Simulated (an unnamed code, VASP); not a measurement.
# One calculation of CuO, two programs

File INCAR:

```
PREC = Accurate
ENCUT = 520
EDIFF = 1E-6
ISMEAR = 1
SIGMA = 0.01
LREAL = F
LASPH = T
NELM = 80
ALGO = Normal
ISIF = 2
LWAVE = F
LCHARG = F
GGA = PE
NBANDS = 25
```

KPOINTS

```
Automatic mesh
0
Gamma
  16 16 8
```

POSCAR

```
CuO
1.0
    2.3446500000     -1.7134000000      0.0000000000
    2.3446500000      1.7134000000      0.0000000000
   -0.8605500000      0.0000000000      5.0594400000
Cu O
2 2
Direct
    0.0032000000      0.4968000000      0.0000000000
    0.4968000000      0.0032000000      0.5000000000
    0.5714000000      0.4056000000      0.2537000000
    0.4056000000      0.5714000000      0.7537000000
```

Input for the unnamed code:

```yaml
crystal:
  lattice:
    - [2.34465, -1.7134, 0.0]
    - [2.34465, 1.7134, 0.0]
    - [-0.86055, 0.0, 5.05944]
  atoms:
    - { symbol: Cu, position: [0.0032, 0.4968, 0.0] }
    - { symbol: Cu, position: [0.4968, 0.0032, 0.5] }
    - { symbol: O, position: [0.5714, 0.4056, 0.2537] }
    - { symbol: O, position: [0.4056, 0.5714, 0.7537] }
basis:
  ecutwfc: 420
kpoints:
  mp_grid: { grid: [16, 16, 8] }
hamiltonian:
  xc: pbe
scf:
  occupations: { method: cold, width: 0.01 }
output:
  forces: true
  stress: true
  eigenvalues: true
```

Alike in both runs: task single point; functional PBE; k mesh 16 × 16 × 8; no spin polarisation.

|  | VASP | unnamed code |
| --- | --- | --- |
| version | VASP 6.6.1 | unnamed code |
| potentials or method | VASP PAW PBE potentials, release 64 (Cu, O) | scalar-relativistic, plane waves, PAW |
| plane-wave cutoff (eV) | 520 | 420 |
| occupations | methfessel-paxton of order 1, width 0.01 eV | cold, width 0.01 eV |
| valence electrons in the cell | 34 | 50 |

The unnamed code gave:

| Property | Result |
| --- | --- |
| gap on the k mesh at the Fermi level (eV) | none |
| pressure (GPa) | 5.7 |
| traceless stress, the component that is largest in VASP (GPa) | -1.73 |
| rms of the force components (eV/Å) | 0.432 |

Q: Estimate VASP's values.

A: gap on the k mesh at the Fermi level (eV): none; pressure (GPa): 6.4; traceless stress, the component that is largest in VASP (GPa): -1.81; rms of the force components (eV/Å): 0.443.

Atom by atom the forces differ by 0.024 eV/Å (rms over components). A gap of «none» marks a metal or a gap that the smearing closes. VASP's potentials hold 34 valence electrons a cell and the unnamed code's 50, so a difference there can come from the potentials and not from the codes.

Cost of the runs:

|  | unnamed code | VASP |
| --- | --- | --- |
| wall time | 46 s | not given |
| run on | 1 thread | 1 core |
| processor | Arm Neoverse V2 | Intel Xeon 6975P-C (Granite Rapids) |
| launch command | `dft run input.yaml --threads 1 --pin off --max-ram 2560MiB --backend cpu --events-out ev --progress --plain --runs-dir out` | `mpirun -np 1 vasp_std > vasp.out` |

Each time is that of a single run on a shared host, so it is rough. A run may also have computed things that aren't shown. The unnamed code was a development build. These times show the scale of the cost.
